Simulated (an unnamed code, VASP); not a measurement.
**Two plane-wave programs on ZrSn2S3**

```
Zr Sn S
1.0
     3.50977    2.02637    3.37473
    -3.50977    2.02637    3.37473
     0.00000   -4.05273    3.37473
Zr Sn S
1 2 3
Cartesian
  0.0000 0.0000 0.0000
  0.0000 0.0000 6.6798
  0.0000 0.0000 3.4444
  -1.7549 1.0132 1.6874
  1.7549 1.0132 1.6874
  0.0000 -2.0264 1.6874
```

Change from the starting cell: species swapped into the Sc2AlCo3 type (R-3m, No. 166).

Alike in both runs: functional PBE; k mesh 6 × 6 × 6; occupations gaussian, width 0.1 eV; no spin polarisation.

The unnamed code relaxed the structure, and its values are those at the end. VASP's run is a single point on that final structure, the one shown.

```csv
,VASP,unnamed code
version,VASP 6.6.1,unnamed code
potentials or method,"VASP PAW PBE potentials, release 64 (Zr_sv, Sn_d, S)","scalar-relativistic, plane waves, PAW"
plane-wave cutoff (eV),520,420
valence electrons in the cell,58,58
```

```tsv
	VASP	unnamed code	unnamed code less VASP
gap on the k mesh at the Fermi level (eV)	none	none	-
pressure (GPa)	0.0	0.0	+0.04
```

A gap of «none» marks a metal or a gap that the smearing closes.

How long it took:

- unnamed code: 30 s of wall time on 1 thread of an Intel Xeon Platinum 8375C (Ice Lake), started by `dft run input.yaml --threads 1 --pin off --max-ram 2560MiB --backend cpu --events-out ev --progress --plain --runs-dir out`.

Each run was timed once on a host shared with other jobs, which can slow it. The unnamed code's time covers its whole relaxation, of 4 steps. The unnamed code was a development build.
